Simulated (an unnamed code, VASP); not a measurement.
## VN2: VASP beside the unnamed code

Contents of INCAR:

```
PREC     = Accurate       # precision mode
ENCUT    = 520            # plane-wave cutoff, eV
EDIFF    = 1E-7           # SCF threshold, eV
ISMEAR   = 0              # smearing method
SIGMA    = 0.1            # smearing width, eV
LREAL    = F              # projectors in reciprocal space
LASPH    = T              # aspherical terms in the spheres
NELM     = 60             # most SCF steps
ALGO     = Normal         # electronic algorithm
ISIF     = 2              # what is computed and relaxed
LWAVE    = F              # write WAVECAR
LCHARG   = T              # write CHGCAR
GGA      = PS             # functional
LELF     = T              # ELF
LVHAR    = T            
NBANDS   = 32             # bands
```

KPOINTS

```
regular mesh
0
Gamma
  6 6 6
```

File POSCAR:

```
VN2
1.0
   -2.1507500000      2.1507500000      2.4913500000
    2.1507500000     -2.1507500000      2.4913500000
    2.1507500000      2.1507500000     -2.4913500000
V N
2 4
Direct
    0.0000000000      0.0000000000      1.2457000000
    0.0000000000      0.0000000000      3.7370000000
    2.6459000000      0.4951000000      0.0000000000
    1.6556000000      0.4951000000      2.4914000000
   -0.4951000000      1.6556000000      2.4914000000
    0.4951000000      1.6556000000      0.0000000000
```

Input for the unnamed code:

```yaml
crystal:
  lattice:
    - [-2.15075, 2.15075, 2.49135]
    - [2.15075, -2.15075, 2.49135]
    - [2.15075, 2.15075, -2.49135]
  atoms:
    - { symbol: V, position: [0.0, 0.0, 1.2457] }
    - { symbol: V, position: [0.0, 0.0, 3.737] }
    - { symbol: "N", position: [2.6459, 0.4951, 0.0] }
    - { symbol: "N", position: [1.6556, 0.4951, 2.4914] }
    - { symbol: "N", position: [-0.4951, 1.6556, 2.4914] }
    - { symbol: "N", position: [0.4951, 1.6556, 0.0] }
basis:
  ecutwfc: 420
kpoints:
  mp_grid: { grid: [6, 6, 6] }
hamiltonian:
  xc: pbesol
scf:
  occupations: { method: gaussian, width: 0.1 }
  max_iter: 95
output:
  forces: true
  stress: true
  eigenvalues: true
```

Alike in both runs: task single point; functional PBEsol; k mesh 6 × 6 × 6; occupations gaussian, width 0.1 eV; no spin polarisation.

|  | VASP | unnamed code |
| --- | --- | --- |
| version | VASP 6.6.1 | unnamed code |
| potentials or method | VASP PAW PBE potentials, release 64 (V_sv, N), cutoff 520 eV | scalar-relativistic, plane waves, PAW |
| valence electrons in the cell | 46 | 46 |

|  | VASP | unnamed code | unnamed code less VASP |
| --- | --- | --- | --- |
| gap on the k mesh at the Fermi level (eV) | none | none | - |
| rms of the force components (eV/Å) | 29.669 | 25.774 | -3.8953 |

VASP's potentials were made for PBE, not for PBEsol. Atom by atom the forces differ by 3.921 eV/Å (rms over components). A gap of «none» marks a metal or a gap that the smearing closes.

Noted on VASP's run: the standard files for N, O and F lose accuracy on very short bonds.

How long it took:

- unnamed code: 35 s of wall time on 1 thread of an Intel Xeon at 2.5 GHz (Skylake/Cascade Lake), started by `dft run input.yaml --threads 1 --pin off --max-ram 2560MiB --backend cpu --events-out ev --progress --plain --runs-dir out`.

Each run was timed once on a host shared with other jobs, which can slow it. A time includes anything else that the run computed. The unnamed code was a development build.
